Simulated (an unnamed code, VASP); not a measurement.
# Li3H2 in VASP and in the unnamed code

```xyz
5
Lattice="-1.4206 1.4206 6.2598 1.4206 -1.4206 6.2598 1.4206 1.4206 -6.2598" Properties=species:S:1:pos:R:3 pbc="T T T"
Li    0.0000    0.0000    4.1274
Li    0.0000    0.0000    8.3922
Li    0.0000    0.0000    0.0000
H     0.0000    0.0000    2.0719
H     0.0000    0.0000   10.4477
```

Change from the starting cell: species swapped into the Nb3Au2 type (I4/mmm, No. 139).

Alike in both runs: functional PBE; k mesh 18 × 18 × 18; occupations gaussian, width 0.1 eV; no spin polarisation.

The unnamed code relaxed the structure, and its values are those at the end. VASP's run is a single point on that final structure, the one shown.

|  | VASP | unnamed code |
| --- | --- | --- |
| version | VASP 6.6.1 | unnamed code |
| potentials or method | VASP PAW PBE potentials, release 64 (Li_sv, H) | scalar-relativistic, plane waves, PAW |
| plane-wave cutoff (eV) | 520 | 420 |
| valence electrons in the cell | 11 | 11 |

```csv
,VASP,unnamed code,unnamed code less VASP
gap on the k mesh at the Fermi level (eV),none,none,-
rms of the force components (eV/Å),0.003,0.003,+0.0001
```

A gap of «none» marks a metal or a gap that the smearing closes.

Noted on VASP's run: the cutoff is under 1.25 times that of the potentials, so the pressure is a little rough.

Run times:

- unnamed code: 50 s of wall time on 1 thread of an AMD EPYC 7R13 (Zen 3), started by `dft run input.yaml --threads 1 --pin off --max-ram 2048MiB --backend cpu --events-out ev --progress --plain --runs-dir out`.

Each time is that of a single run on a shared host, so it is rough. The unnamed code's time covers its whole relaxation, of 4 steps. The unnamed code was a development build. These times show the scale of the cost.
